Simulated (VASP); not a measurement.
Here is a VASP 6.6.1 calculation.

File INCAR:

```
ALGO     = Normal         # electronic algorithm
EDIFF    = 1E-6           # SCF threshold, eV
ENCUT    = 520            # plane-wave cutoff, eV
GGA      = PE             # functional
ISIF     = 2              # what is computed and relaxed
ISMEAR   = 0              # smearing method
LASPH    = True           # aspherical terms in the spheres
LCHARG   = False          # write CHGCAR
LREAL    = False          # projectors in reciprocal space
LWAVE    = False          # write WAVECAR
NBANDS   = 9              # bands
NELM     = 80             # most SCF steps
PREC     = Accurate       # precision mode
SIGMA    = 0.025          # smearing width, eV
```

Contents of KPOINTS:

```
k-points
0
Gamma
  7 7 7
```

File POSCAR:

```
Te
1.0
    2.3059043427      1.3313144930      1.6909537039
   -2.3059043427      1.3313144930      1.6909537039
    0.0000000000     -2.6626289860      1.6909537039
Te
1
Direct
    0.5000000000      0.5000000000      0.5000000000
```

Potentials or basis: VASP PAW PBE potentials, release 64 (Te).

Command:

```console
$ cat potpaw_PBE.64/Te/POTCAR > POTCAR
$ mpirun -np 1 vasp_std > vasp.out
```

(1) What does it give for the pressure?

(2) What does it give for the band gap on the k mesh?

Results:

(1) 2.2 GPa.

(2) zero (bands 3 and 4 overlap by 4.88 eV).

Caveat: spin-orbit coupling is left out, which moves the levels of the heavy elements.

Cost: the PBE single point behind this needed 3.1 s of wall time on one MPI rank of AMD EPYC 9R45 (Zen 5). The host was shared, so the time is rough.
